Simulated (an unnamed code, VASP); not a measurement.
**Bi2Se3 in VASP and in the unnamed code**

```xyz
5
Lattice="3.9515 0.0000 0.0000 0.0000 3.9515 0.0000 0.0000 0.0000 9.2454" Properties=species:S:1:pos:R:3 pbc="T T T"
Bi    1.9757    1.9757    4.9902
Bi    0.0000    0.0000    6.9913
Se    0.0000    0.0000    3.8969
Se    1.9757    0.0000    0.4233
Se    0.0000    1.9757    0.4233
```

Alike in both runs: task relaxation of cell and atoms; functional PBE; k mesh 10 × 10 × 4; occupations gaussian, width 0.1 eV; no spin polarisation.

|  | VASP | unnamed code |
| --- | --- | --- |
| version | VASP 6.6.1 | unnamed code |
| potentials or method | VASP PAW PBE potentials, release 64 (Bi_d, Se) | scalar-relativistic, plane waves, PAW |
| plane-wave cutoff (eV) | 500 | 420 |
| valence electrons in the cell | 48 | 78 |

```tsv
	VASP	unnamed code	unnamed code less VASP
gap on the k mesh at the Fermi level, each at its own relaxed structure (eV)	none	none	-
relaxed volume (Å³/atom)	29.31	29.43	+0.126
relaxed length of the cell vector where the two differ most in proportion (Å)	9.147	9.186	+0.0397
```

A gap of «none» marks a metal or a gap that the smearing closes. VASP's potentials hold 48 valence electrons a cell and the unnamed code's 78, so a difference there can come from the potentials and not from the codes.

Neither program's run includes spin-orbit coupling.

Wall times: PBE cell relaxation in the unnamed code, 3.1 min on one thread of Intel Xeon Platinum 8488C (Sapphire Rapids). Each time covers all that its run computed. The hosts were shared, and the unnamed code was a development build.
